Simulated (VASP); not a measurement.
# SiC (F-43m) in VASP: elastic constants with r2SCAN

Aim: the elastic constants of SiC with r2SCAN.

All numbers are computed with VASP 6.6.1; they aren't measurements. Logs are shortened: lines on timing, memory, paths and dates and some standing lists are left out, and cuts for length are marked.

## 1. The cell of the first run

Symmetry: F-43m, No. 216, cubic system. The conventional cell has a = 4.272 Å, b = 4.272 Å, c = 4.272 Å, α = 90.00°, β = 90.00°, γ = 90.00°. Within 2.5 Å of Si (site symmetry -43m) lie 4 C at 1.85 Å. C (site symmetry -43m) has 4 Si at 1.85 Å within 2.5 Å.

## 2. Elastic constants, r2SCAN

INCAR

```
SYSTEM = SiC
PREC     = Accurate       ! precision mode
ENCUT    = 600            ! plane-wave cutoff, eV
EDIFF    = 1E-8           ! SCF threshold, eV
ISMEAR   = 0              ! smearing method
SIGMA    = 0.01           ! smearing width, eV
LREAL    = .FALSE.        ! projectors in reciprocal space
LASPH    = .TRUE.         ! aspherical terms in the spheres
NELM     = 60             ! most SCF steps
ALGO     = Normal         ! electronic algorithm
ISIF     = 3              ! what is computed and relaxed
LWAVE    = .FALSE.        ! write WAVECAR
LCHARG   = .FALSE.        ! write CHGCAR
METAGGA  = R2SCAN         ! meta-GGA
LMIXTAU  = .TRUE.       
NBANDS   = 11             ! bands
IBRION   = 6              ! ionic algorithm
NFREE    = 2            
POTIM    = 0.015          ! step
NSW      = 1              ! ionic steps
```

KPOINTS

```
Automatic mesh
0
G
  8 8 8
  0 0 0
```

POSCAR

```
SiC
1.0
    0.0000000000      2.1357769489      2.1357769489
    2.1357769489      0.0000000000      2.1357769489
    2.1357769489      2.1357769489      0.0000000000
Si C
1 1
Direct
    0.0000000000      0.0000000000      0.0000000000
    0.7500000000      0.7500000000      0.7500000000
```

Potentials or basis: VASP PAW PBE potentials, release 64 (Si, C).

The run is started by

```bash
cat potpaw_PBE.64/Si/POTCAR potpaw_PBE.64/C/POTCAR > POTCAR
mpirun -np 1 vasp_std > vasp.out
```

OUTCAR:

```text
SYSTEM = SiC
   PREC = Accurate
   ENCUT = 600
   EDIFF = 1E-8
   ISMEAR = 0
   LREAL = .FALSE.
   LASPH = .TRUE.
   NELM = 60
   ISIF = 3
   METAGGA = R2SCAN
   IBRION = 6
   NFREE = 2
   POTIM = 0.015
   NSW = 1

 ion  position               nearest neighbor table
   1  0.000  0.000  0.000-   2 1.85   2 1.85   2 1.85   2 1.85
   2  0.750  0.750  0.750-   1 1.85   1 1.85   1 1.85   1 1.85

  LATTYP: Found a face centered cubic cell.
 ALAT       =     4.2715538978

  Lattice vectors:

 A1 = (   0.0000000000,   2.1357769489,   2.1357769489)
 A2 = (   2.1357769489,   0.0000000000,   2.1357769489)
 A3 = (   2.1357769489,   2.1357769489,   0.0000000000)

Analysis of symmetry for initial positions (statically):
=====================================================================
 Subroutine PRICEL returns:
 Original cell was already a primitive cell.

 Routine SETGRP: Setting up the symmetry group for a
 face centered cubic supercell.

 Subroutine GETGRP returns: Found 24 space group operations
 (whereof 24 operations were pure point group operations)
 out of a pool of 48 trial point group operations.

The static configuration has the point symmetry T_d .

Analysis of symmetry for dynamics (positions and initial velocities):
=====================================================================
 Subroutine PRICEL returns:
 Original cell was already a primitive cell.

 Routine SETGRP: Setting up the symmetry group for a
 face centered cubic supercell.

 Subroutine GETGRP returns: Found 24 space group operations
 (whereof 24 operations were pure point group operations)
 out of a pool of 48 trial point group operations.

The dynamic configuration has the point symmetry T_d .

 Subroutine INISYM returns: Found 24 space group operations
 (whereof 24 operations are pure point group operations),
 and found     1 'primitive' translations

----------------------------------------------------------------------------------------

                                     Primitive cell

  volume of cell :      19.4849

  direct lattice vectors                    reciprocal lattice vectors
     0.000000000  2.135776949  2.135776949    -0.234106844  0.234106844  0.234106844
     2.135776949  0.000000000  2.135776949     0.234106844 -0.234106844  0.234106844
     2.135776949  2.135776949  0.000000000     0.234106844  0.234106844 -0.234106844

  length of vectors
     3.020444727  3.020444727  3.020444727     0.405484947  0.405484947  0.405484947

  position of ions in fractional coordinates (direct lattice)
     0.000000000  0.000000000  0.000000000
     0.750000000  0.750000000  0.750000000

  ion indices of the primitive-cell ions
   primitive index   ion index
                 1           1
                 2           2

----------------------------------------------------------------------------------------

 KPOINTS: Automatic mesh

Automatic generation of k-mesh.
 Grid dimensions read from file:
 generate k-points for:    8    8    8

 Generating k-lattice:

  Cartesian coordinates                     Fractional coordinates (reciprocal lattice)
    -0.029263355  0.029263355  0.029263355     0.125000000  0.000000000  0.000000000
[... 111 lines left out ...]

  FORCE on cell =-STRESS in cart. coord.  units (eV):
  Direction    XX          YY          ZZ          XY          YZ          ZX
  --------------------------------------------------------------------------------------
  -------------------------------------------------------------------------------------
  Total        1.7748840      1.7748840      1.7748840      0.0000000      0.0000000      0.0000000
  in kB      145.9428648    145.9428648    145.9428648      0.0000000      0.0000000      0.0000000
  external PRESSURE =     145.9428648 kB  Pullay stress =       0.0000000 kB
[... 89 lines left out ...]
  FREE ENERGIE OF THE ION-ELECTRON SYSTEM (eV)
  ---------------------------------------------------
  free  energy   TOTEN  =       -19.2434306516 eV

  energy  without entropy=      -19.2434306516  energy(sigma->0) =      -19.24343065

[... ionic steps 4 to 14 ...]

--------------------------------------- Ionic step       15  -------------------------------------------

 number of electron       7.9999999 magnetization

------------------------ aborting loop because EDIFF is reached ----------------------------------------
[... 67 lines left out ...]
--------------------------------------- Ionic step       17  -------------------------------------------

 number of electron       7.9999999 magnetization

 Free energy of the ion-electron system (eV)
  ---------------------------------------------------
  ext. energy  EPLUGINS =         0.00000000
  ---------------------------------------------------
  free energy    TOTEN  =       -19.27397108 eV

  energy without entropy =      -19.27397108  energy(sigma->0) =      -19.27397108

 E-fermi :   8.8609     XC(G=0): -12.2055

 val. band max:        8.7422092989   @ k =   0.0000   0.0000   0.0000
 cond. band min:      10.3501343678   @ k =   0.5000   0.5000   0.0000
 fundamental gap:      1.6079250689
 Fermi energy:         8.8609299486

 k-point     1 :       0.0000    0.0000    0.0000
  band No.  band energies     occupation
      1      -7.9988      2.00000
      2       8.5898      2.00000
      3       8.6672      2.00000
      4       8.7422      2.00000
      5      16.2608      0.00000
      6      16.9503      0.00000
      7      16.9790      0.00000
      8      17.0090      0.00000
      9      24.2535      0.00000
     10      24.2538      0.00000
     11      27.4357      0.00000
[... 309 lines left out ...]
 k-point    24 :      -0.3750    0.2500    0.1250
  band No.  band energies     occupation
      1      -3.4631      2.00000
      2       0.3363      2.00000
      3       4.7293      2.00000
      4       6.2041      2.00000
      5      14.5735      0.00000
      6      16.9833      0.00000
      7      20.0937      0.00000
      8      21.1186      0.00000
      9      23.6801      0.00000
     10      26.5047      0.00000
     11      29.9817      0.00000

 [... further k-points ...]

------------------------ aborting loop because EDIFF is reached ----------------------------------------

  FORCE on cell =-STRESS in cart. coord.  units (eV):
  Direction    XX          YY          ZZ          XY          YZ          ZX
  --------------------------------------------------------------------------------------
  -------------------------------------------------------------------------------------
  Total        1.7742590      1.7810838      1.7810838      0.0000000     -0.1635899      0.0000000
  in kB      145.8914782    146.4526572    146.4526572      0.0000000    -13.4514571      0.0000000
  external PRESSURE =     146.2655975 kB  Pullay stress =       0.0000000 kB
[... 17 lines left out ...]
  FREE ENERGIE OF THE ION-ELECTRON SYSTEM (eV)
  ---------------------------------------------------
  free  energy   TOTEN  =       -19.2739710766 eV

  energy  without entropy=      -19.2739710766  energy(sigma->0) =      -19.27397108

 INTERNAL STRAIN TENSORS FROM STRAINED CELLS
 ============================================

 INTERNAL STRAIN TENSOR FOR ION    1 for displacements in x,y,z  (eV/Angst):
          X           Y           Z          XY          YZ          ZX
  --------------------------------------------------------------------------------
  x     0.00000    -0.00000    -0.00000     0.00000   -10.89687     0.00000
  y     0.00000     0.00000    -0.00000     0.00000     0.00000   -10.89605
  z     0.00000     0.00000     0.00000   -10.89660    -0.00000     0.00000

 INTERNAL STRAIN TENSORS FROM DISPLACED ATOMS
 ============================================

 INTERNAL STRAIN TENSOR FOR ION    1 for displacements in x,y,z  (eV/Angst):
          X           Y           Z          XY          YZ          ZX
  --------------------------------------------------------------------------------
  x     0.00000     0.00000     0.00000     0.00000   -10.90536     0.00000
  y     0.00000     0.00000     0.00000     0.00000     0.00000   -10.90536
  z     0.00000     0.00000     0.00000   -10.90536     0.00000     0.00000

 INTERNAL STRAIN TENSOR FOR ION    2 for displacements in x,y,z  (eV/Angst):
          X           Y           Z          XY          YZ          ZX
  --------------------------------------------------------------------------------
  x     0.00000    -0.00000    -0.00000     0.00000    10.90524     0.00000
  y     0.00000     0.00000     0.00000     0.00000     0.00000    10.90524
  z    -0.00000    -0.00000     0.00000    10.90524     0.00000     0.00000

 Eigenvectors and eigenvalues of the dynamical matrix
 ----------------------------------------------------

   1 f  =   25.531897 THz   160.421641 2PiTHz  851.652417 cm-1   105.591395 meV
             X         Y         Z           dx          dy          dz
      0.000000  0.000000  0.000000     0.547284   -0.000000    0.000000
      3.203665  3.203665  3.203665    -0.836947   -0.000000    0.000000
[... 21 lines left out ...]
   6 f/i=    0.000999 THz     0.006277 2PiTHz    0.033326 cm-1     0.004132 meV
             X         Y         Z           dx          dy          dz
      0.000000  0.000000  0.000000     0.001682    0.222957    0.806701
      3.203665  3.203665  3.203665     0.001100    0.145793    0.527507

--------------------------------------------------------------------------------------------------------

 ELASTIC MODULI CONTR FROM IONIC RELAXATION (kBar)
 Direction    XX          YY          ZZ          XY          YZ          ZX
 --------------------------------------------------------------------------------
 XX          -0.0000     -0.0000     -0.0000      0.0000      0.0000     -0.0000
 YY          -0.0000     -0.0000     -0.0000      0.0000      0.0000      0.0000
 ZZ          -0.0000     -0.0000     -0.0000      0.0000      0.0000     -0.0000
 XY           0.0000      0.0000      0.0000   -435.7985      0.0000      0.0000
 YZ           0.0000      0.0000      0.0000      0.0000   -435.7985      0.0000
 ZX          -0.0000      0.0000     -0.0000      0.0000      0.0000   -435.7985
 --------------------------------------------------------------------------------

 TOTAL ELASTIC MODULI (kBar)
 Direction    XX          YY          ZZ          XY          YZ          ZX
 --------------------------------------------------------------------------------
 XX        4552.6092   1724.9412   1724.9412      0.0000      0.0000     -0.0000
 YY        1724.9412   4552.6092   1724.9412      0.0000      0.0000     -0.0000
 ZZ        1724.9412   1724.9412   4552.6092      0.0000      0.0000     -0.0000
 XY           0.0000      0.0000      0.0000   2893.6551      0.0000      0.0000
 YZ           0.0000      0.0000      0.0000      0.0000   2893.6551      0.0000
 ZX          -0.0000     -0.0000     -0.0000      0.0000      0.0000   2893.6551
 --------------------------------------------------------------------------------
```

Run time: 7.4 min. Hardware: 1 thread of Intel Xeon 6975P-C (Granite Rapids), shared host; peak memory 0.2 GiB.

Results:

```yaml
Elastic_constants_C11_C12_C44: 470, 187, 289 GPa
Voigt_bulk_modulus: 281 GPa
Highest_phonon_frequency_at_Γ_LO-TO_splitting_left_out: 852 cm⁻¹
```

Phonon frequencies in cm⁻¹ (negative: imaginary):
```tsv
q point	frequencies
(0.000, 0.000, 0.000)	0 0 0 852 852 852
```

Elastic tensor in Voigt notation (GPa, in the Cartesian axes of the cell as first typed):
```
470 187 187   0   0   0
187 470 187   0   0   0
187 187 470   0   0   0
  0   0   0 289   0   0
  0   0   0   0 289   0
  0   0   0   0   0 289
```

Clamped-ion elastic tensor (GPa):
```
470 187 187   0   0   0
187 470 187   0   0   0
187 187 470   0   0   0
  0   0   0 333   0   0
  0   0   0   0 333   0
  0   0   0   0   0 333
```

Note on the elastic constants: the cell is under a pressure of 14.6 GPa, the mean of the first three numbers on the first "in kB" line of OUTCAR. By the convention of its IBRION = 6 tables, VASP leaves the pressure out of the nine constants of the upper-left block (C11, C12, …, C33). The slopes of stress against strain, which give the moduli and decide stability, include it. So 14.6 GPa was added to those nine, and the others, such as C44, are unchanged. That makes C11 470 GPa in place of 455, and the Voigt bulk modulus 281 GPa in place of 267. The table in the OUTCAR excerpt is as VASP printed it.

Caveat: the cell is under stress, which shifts elastic constants; the PAW data sets were made with another functional, which shifts forces and pressure a little.
